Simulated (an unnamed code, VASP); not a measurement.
**Zr2TeSe in VASP and in the unnamed code**

```
CELL_PARAMETERS angstrom
3.63047 0.00000 0.00000
-1.81523 3.14408 0.00000
0.00000 0.00000 7.71238
ATOMIC_POSITIONS crystal
Zr 0.66667 0.33333 0.23433
Zr 0.66667 0.33333 0.76567
Te 0.00000 0.00000 0.50000
Se 0.33333 0.66667 0.00000
```

Change from the starting cell: relaxed end of: species swapped into the Co2SbAs type (P-6m2, No. 187).

Alike in both runs: task relaxation of cell and atoms; functional PBE; k mesh 12 × 12 × 6; occupations gaussian, width 0.1 eV; no spin polarisation.

```csv
,VASP,unnamed code
version,VASP 6.6.1,unnamed code
potentials or method,"VASP PAW PBE potentials, release 64 (Zr_sv, Te, Se)","scalar-relativistic, plane waves, PAW"
plane-wave cutoff (eV),600,420
valence electrons in the cell,36,56
```

|  | VASP | unnamed code | unnamed code less VASP |
| --- | --- | --- | --- |
| gap on the k mesh at the Fermi level, each at its own relaxed structure (eV) | none | none | - |
| relaxed volume (Å³/atom) | 22.02 | 22.01 | -0.016 |
| relaxed length of the cell vector where the two differ most in proportion (Å) | 7.715 | 7.712 | -0.0023 |

A gap of «none» marks a metal or a gap that the smearing closes. VASP's potentials hold 36 valence electrons a cell and the unnamed code's 56, so a difference there can come from the potentials and not from the codes.

Neither program's run includes spin-orbit coupling.

Run times:

|  | VASP | unnamed code |
| --- | --- | --- |
| wall time | not given | 15 s |
| run on | 1 core | 1 thread |
| processor | Intel Xeon 6975P-C (Granite Rapids) | AMD EPYC 9R45 (Zen 5) |
| launch command | `mpirun -np 1 vasp_std > vasp.out` | `dft run input.yaml --threads 1 --pin off --max-ram 3072MiB --backend cpu --events-out ev --progress --plain --runs-dir out` |

Each run was timed once on a shared host, so it is rough. The unnamed code's time covers its whole relaxation, of 2 steps. The unnamed code was a development build. These times show the scale of the cost.
